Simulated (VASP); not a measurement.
# Si (Fd-3m) in VASP: a series of runs

Runs on Si. Level: PBE. Tasks: relaxation of cell and atoms, single point.

Everything below comes from runs of VASP 6.6.1. Logs are shortened: lines on timing, memory, paths and dates and some standing lists are left out, and cuts for length are marked.

### 1 The cell of the first run

The structure is cubic, space group Fd-3m (No. 227). Conventional cell: a = 5.427 Å, b = 5.427 Å, c = 5.427 Å, α = 90.00°, β = 90.00°, γ = 90.00°. Si (site symmetry -43m) has 4 Si at 2.35 Å within 3.1 Å.

### 2 Relaxation of cell and atoms, PBE

Contents of INCAR:

```
ALGO = Normal
EDIFF = 1E-7
EDIFFG = -0.002
ENCUT = 500
GGA = PE
GGA_COMPAT = F
IBRION = 2
ISIF = 3
ISMEAR = 0
LASPH = T
LCHARG = F
LREAL = F
LWAVE = F
NELM = 120
NELMIN = 4
NSW = 80
PREC = Accurate
SIGMA = 0.02
```

Contents of KPOINTS:

```
k-points
0
Gamma
  12 12 12
```

Contents of POSCAR:

```
Si
1.0
    0.0000000000      2.7135600000      2.7135600000
    2.7135600000      0.0000000000      2.7135600000
    2.7135600000      2.7135600000      0.0000000000
Si
2
Direct
    0.7500000000      0.7500000000      0.7500000000
    0.5000000000      0.5000000000      0.5000000000
```

Potentials or basis: VASP PAW PBE potentials, release 64 (Si).

Command:

```console
$ cat potpaw_PBE.64/Si/POTCAR > POTCAR
$ mpirun -np 1 vasp_std > vasp.out
```

OUTCAR:

```text
EDIFF = 1E-7
   EDIFFG = -0.002
   ENCUT = 500
   GGA = PE
   IBRION = 2
   ISIF = 3
   ISMEAR = 0
   LASPH = T
   LREAL = F
   NELM = 120
   NELMIN = 4
   NSW = 80
   PREC = Accurate

 ion  position               nearest neighbor table
   1  0.750  0.750  0.750-   2 2.35   2 2.35   2 2.35   2 2.35
   2  0.500  0.500  0.500-   1 2.35   1 2.35   1 2.35   1 2.35

  LATTYP: Found a face centered cubic cell.
 ALAT       =     5.4271200000

  Lattice vectors:

 A1 = (   0.0000000000,   2.7135600000,   2.7135600000)
 A2 = (   2.7135600000,   0.0000000000,   2.7135600000)
 A3 = (   2.7135600000,   2.7135600000,   0.0000000000)

Analysis of symmetry for initial positions (statically):
=====================================================================
 Subroutine PRICEL returns:
 Original cell was already a primitive cell.

 Routine SETGRP: Setting up the symmetry group for a
 face centered cubic supercell.

 Subroutine GETGRP returns: Found 48 space group operations
 (whereof 24 operations were pure point group operations)
 out of a pool of 48 trial point group operations.

The static configuration has the point symmetry T_d .
 The point group associated with its full space group is O_h .

Analysis of symmetry for dynamics (positions and initial velocities):
=====================================================================
 Subroutine PRICEL returns:
 Original cell was already a primitive cell.

 Routine SETGRP: Setting up the symmetry group for a
 face centered cubic supercell.

 Subroutine GETGRP returns: Found 48 space group operations
 (whereof 24 operations were pure point group operations)
 out of a pool of 48 trial point group operations.

The dynamic configuration has the point symmetry T_d .
 The point group associated with its full space group is O_h .

 Subroutine INISYM returns: Found 48 space group operations
 (whereof 24 operations are pure point group operations),
 and found     1 'primitive' translations

----------------------------------------------------------------------------------------

                                     Primitive cell

  volume of cell :      39.9621

  direct lattice vectors                    reciprocal lattice vectors
     0.000000000  2.713560000  2.713560000    -0.184259792  0.184259792  0.184259792
     2.713560000  0.000000000  2.713560000     0.184259792 -0.184259792  0.184259792
     2.713560000  2.713560000  0.000000000     0.184259792  0.184259792 -0.184259792

  length of vectors
     3.837553354  3.837553354  3.837553354     0.319147321  0.319147321  0.319147321

  position of ions in fractional coordinates (direct lattice)
     0.750000000  0.750000000  0.750000000
     0.500000000  0.500000000  0.500000000

  ion indices of the primitive-cell ions
   primitive index   ion index
                 1           1
                 2           2

----------------------------------------------------------------------------------------

 KPOINTS: k-points

Automatic generation of k-mesh.
 Grid dimensions read from file:
 generate k-points for:   12   12   12

 Generating k-lattice:

  Cartesian coordinates                     Fractional coordinates (reciprocal lattice)
    -0.015354983  0.015354983  0.015354983     0.083333333  0.000000000  0.000000000
     0.015354983 -0.015354983  0.015354983     0.000000000  0.083333333  0.000000000
     0.015354983  0.015354983 -0.015354983     0.000000000  0.000000000  0.083333333

  Length of vectors
     0.026595610  0.026595610  0.026595610

  Shift w.r.t. Gamma in fractional coordinates (k-lattice)
     0.000000000  0.000000000  0.000000000

 Subroutine IBZKPT returns following result:
 ===========================================

 Found     72 irreducible k-points:

 Following reciprocal coordinates:
            Coordinates               Weight
  0.000000  0.000000  0.000000      1.000000
  0.083333  0.000000  0.000000      8.000000
  0.166667  0.000000  0.000000      8.000000
  0.250000  0.000000  0.000000      8.000000
  0.333333  0.000000  0.000000      8.000000
  0.416667  0.000000  0.000000      8.000000
[... 16 lines left out ...]
  0.500000  0.166667  0.000000     24.000000
 -0.416667  0.166667  0.000000     24.000000
 [... further k-points ...]
   k-points           NKPTS =     72   k-points in BZ     NKDIM =     72   number of bands    NBANDS=      8
   number of dos      NEDOS =    301   number of ions     NIONS =      2
   total plane-waves  NPLWV =  21952
   dimension x,y,z NGX =    28 NGY =   28 NGZ =   28
   dimension x,y,z NGXF=    56 NGYF=   56 NGZF=   56
   ions per type =               2
   NGX,Y,Z   is equivalent  to a cutoff of  12.13, 12.13, 12.13 a.u.
   NGXF,Y,Z  is equivalent  to a cutoff of  24.26, 24.26, 24.26 a.u.
 SYSTEM =  unknown system
   PREC   = accura    normal or accurate (medium, high low for compatibility)
   ISTART =      0    job   : 0-new  1-cont  2-samecut
   ICHARG =      2    charge: 1-file 2-atom 10-const
   ISPIN  =      1    spin polarized calculation?
   LNONCOLLINEAR =      F non collinear calculations
   LSORBIT =      F    spin-orbit coupling
   LASPH  =      T    aspherical Exc in radial PAW
   ENCUT  =  500.0 eV  36.75 Ry    6.06 a.u.   7.00  7.00  7.00*2*pi/ulx,y,z
   NELM   =    120;   NELMIN=  4; NELMDL= -5     # of ELM steps
   EDIFF  = 0.1E-06   stopping-criterion for ELM
   LREAL  =      F    real-space projection
   EDIFFG = -.2E-02   stopping-criterion for IOM
   NSW    =     80    number of steps for IOM
   IBRION =      2    ionic relax: 0-MD 1-quasi-New 2-CG
   NFREE  =      1    steps in history (QN), initial steepest desc. (CG)
   ISIF   =      3    stress and relaxation
   ISYM   =      2    0-nonsym 1-usesym 2-fastsym
   POTIM  = 0.5000    time-step for ionic-motion
   TEBEG  =    0.0;   TEEND  =   0.0 temperature during run
   PSTRESS=    0.0 pullay stress
   NELECT =       8.0000    total number of electrons
   NUPDOWN=      -1.0000    fix difference up-down
   EMIN   =  10.00;   EMAX   =-10.00  energy-range for DOS
   EFERMI =   0.00;   METHOD = LEGACY
   ISMEAR =     0;   SIGMA  =   0.02  broadening in eV -4-tet -1-fermi 0-gaus
   EFERMI_NEDOS =   21; number of points for ismear=-14 and -15
   IALGO  =     38    algorithm
   IMIX   =      4    mixing-type and parameters
     AMIX     =   0.40;   BMIX     =  1.00
     AMIX_MAG =   1.60;   BMIX_MAG =  1.00
  volume/ion in A,a.u.               =      19.98       134.84
  Fermi-wavevector in a.u.,A,eV,Ry     =   0.957684  1.809760 12.478691  0.917158
  Thomas-Fermi vector in A             =   2.086724
   LORBIT       =      0    0 simple, 1 ext, 2 COOP (PROOUT), +10 PAW based schemes
   GGA     = PE    functional components
   LHFCALC =     F    Hartree Fock is set to
   AEXX    =    0.0000 exact exchange contribution
   IVDW    =     0    specifies the selected vdW correction
   LEPSILON=     F    determine dielectric tensor
   LRPA    =     F    only Hartree local field effects (RPA)
 conjugate gradient relaxation of ions
 non-spin polarized calculation
 Gauss-broadening in eV      SIGMA  =   0.02
  energy-cutoff  :      500.00
  volume of cell :       39.96
 maximum number of plane-waves:      1036
   NGX = 13   NGY = 13   NGZ = 13

--------------------------------------- Ionic step        1  -------------------------------------------

 number of electron       8.0000001 magnetization

 Free energy of the ion-electron system (eV)
  ---------------------------------------------------
  ext. energy  EPLUGINS =         0.00000000
  ---------------------------------------------------
  free energy    TOTEN  =       -10.84369288 eV

  energy without entropy =      -10.84369288  energy(sigma->0) =      -10.84369288

------------------------ aborting loop because EDIFF is reached ----------------------------------------

  FORCE on cell =-STRESS in cart. coord.  units (eV):
  Direction    XX          YY          ZZ          XY          YZ          ZX
  --------------------------------------------------------------------------------------
  -------------------------------------------------------------------------------------
  Total        0.5318605      0.5318605      0.5318605      0.0000000      0.0000000      0.0000000
  in kB       21.3235746     21.3235746     21.3235746      0.0000000      0.0000000      0.0000000
  external PRESSURE =      21.3235746 kB  Pullay stress =       0.0000000 kB
[... 57 lines left out ...]
  energy  without entropy=      -10.8469996319  energy(sigma->0) =      -10.84699963

--------------------------------------- Ionic step        3  -------------------------------------------

 number of electron       8.0000000 magnetization

 Free energy of the ion-electron system (eV)
  ---------------------------------------------------
  ext. energy  EPLUGINS =         0.00000000
  ---------------------------------------------------
  free energy    TOTEN  =       -10.84968262 eV

  energy without entropy =      -10.84968262  energy(sigma->0) =      -10.84968262

 E-fermi :   5.7203     XC(G=0):  -9.3279

 val. band max:        5.6172569291   @ k =   0.0000   0.0000   0.0000
 cond. band min:       6.2273722928   @ k =   0.4167   0.4167   0.0000
 fundamental gap:      0.6101153637
 Fermi energy:         5.7202770646

 k-point     1 :       0.0000    0.0000    0.0000
  band No.  band energies     occupation
      1      -6.1983      2.00000
      2       5.6173      2.00000
      3       5.6173      2.00000
      4       5.6173      2.00000
      5       8.1743      0.00000
      6       8.1743      0.00000
      7       8.1743      0.00000
      8       8.7527      0.00000
[... 243 lines left out ...]
 k-point    24 :      -0.4167    0.1667    0.0000
  band No.  band energies     occupation
      1      -3.6491      2.00000
      2      -1.0619      2.00000
      3       2.6775      2.00000
      4       4.0559      2.00000
      5       7.7927      0.00000
      6       9.6389      0.00000
      7      10.0000      0.00000
      8      13.5148      0.00000

 [... further k-points ...]

------------------------ aborting loop because EDIFF is reached ----------------------------------------

  FORCE on cell =-STRESS in cart. coord.  units (eV):
  Direction    XX          YY          ZZ          XY          YZ          ZX
  --------------------------------------------------------------------------------------
  -------------------------------------------------------------------------------------
  Total        0.0012627      0.0012627      0.0012627      0.0000000      0.0000000      0.0000000
  in kB        0.0494845      0.0494845      0.0494845      0.0000000      0.0000000      0.0000000
  external PRESSURE =       0.0494845 kB  Pullay stress =       0.0000000 kB
[... 17 lines left out ...]
  FREE ENERGIE OF THE ION-ELECTRON SYSTEM (eV)
  ---------------------------------------------------
  free  energy   TOTEN  =       -10.8496826169 eV

  energy  without entropy=      -10.8496826169  energy(sigma->0) =      -10.84968262

 reached required accuracy - stopping structural energy minimisation
```

Run time: 51 s. Hardware: 1 thread of Intel Xeon (Emerald Rapids), shared host; peak memory 0.16 GiB.

Results:

* Free energy: -10.8497 eV
* Relaxed volume: 20.44 Å³/atom
* Relaxed cell: a = 3.867 Å, b = 3.867 Å, c = 3.867 Å, α = 60.00°, β = 60.00°, γ = 60.00°
* Space group after relaxing (to 0.1 Å): Fd-3m (No. 227)
* Energy gained by relaxing: 3.0 meV/atom
* Ionic steps: 3
* Pressure after relaxing: 0.0 GPa
* Band gap on the k mesh: 0.61 eV (least direct gap 2.56 eV)

The path:
```
step  energy change (eV)  largest force (eV/Å)  pressure (GPa)  volume (Å³)
   1              0.0000                0.0000            2.13        39.96
   2             -0.0033                0.0000           -1.33        41.52
   3             -0.0060                0.0000            0.00        40.88
```

Final structure:
```yaml
crystal:
  lattice:
    - [0.00000, 2.73424, 2.73424]
    - [2.73424, 0.00000, 2.73424]
    - [2.73424, 2.73424, 0.00000]
  atoms:
    - { symbol: Si, position: [0.75000, 0.75000, 0.75000] }
    - { symbol: Si, position: [0.50000, 0.50000, 0.50000] }
```

### 3 Single point, PBE

This run uses another cell than the first one, of 20.45 Å³/atom.

Contents of INCAR:

```
ALGO = Normal ; EDIFF = 1E-6
ENCUT = 500 ; GGA = PE
GGA_COMPAT = False ; ISIF = 2
ISMEAR = 0 ; LASPH = True
LCHARG = False ; LREAL = False
LWAVE = False ; NBANDS = 11
NELM = 120 ; PREC = Accurate
SIGMA = 0.02
```

KPOINTS is that of step 2.

Contents of POSCAR:

```
Si
1.0
    0.0000000000      2.7348392663      2.7348392663
    2.7348392663      0.0000000000      2.7348392663
    2.7348392663      2.7348392663      0.0000000000
Si
2
Direct
    0.7500000000      0.7500000000      0.7500000000
    0.5000000000      0.5000000000      0.5000000000
```

Potentials or basis: VASP PAW PBE potentials, release 64 (Si).

Command:

```console
$ cat potpaw_PBE.64/Si/POTCAR > POTCAR
$ mpirun -np 1 vasp_std > vasp.out
```

Wall time 18 s (1 thread of Intel Xeon (Emerald Rapids), shared host); peak memory 0.16 GiB.

The run converged. Its results:

```
Free energy            : -10.8498 eV
Pressure               : 0.0 GPa
Band gap on the k mesh : 0.61 eV (least direct gap 2.56 eV)
```

Levels at points of the mesh, in eV from the valence-band top:
```
           k point  band 2  band 3  band 4  band 5  band 6  band 7
(0.00, 0.00, 0.00)    0.00    0.00    0.00    2.56    2.56    2.56
(0.50, 0.00, 0.00)   -6.87   -1.18   -1.18    1.46    3.35    3.35
(0.50, 0.50, 0.00)   -7.74   -2.79   -2.79    0.75    0.75    9.93
```

A k mesh can miss the band edges.
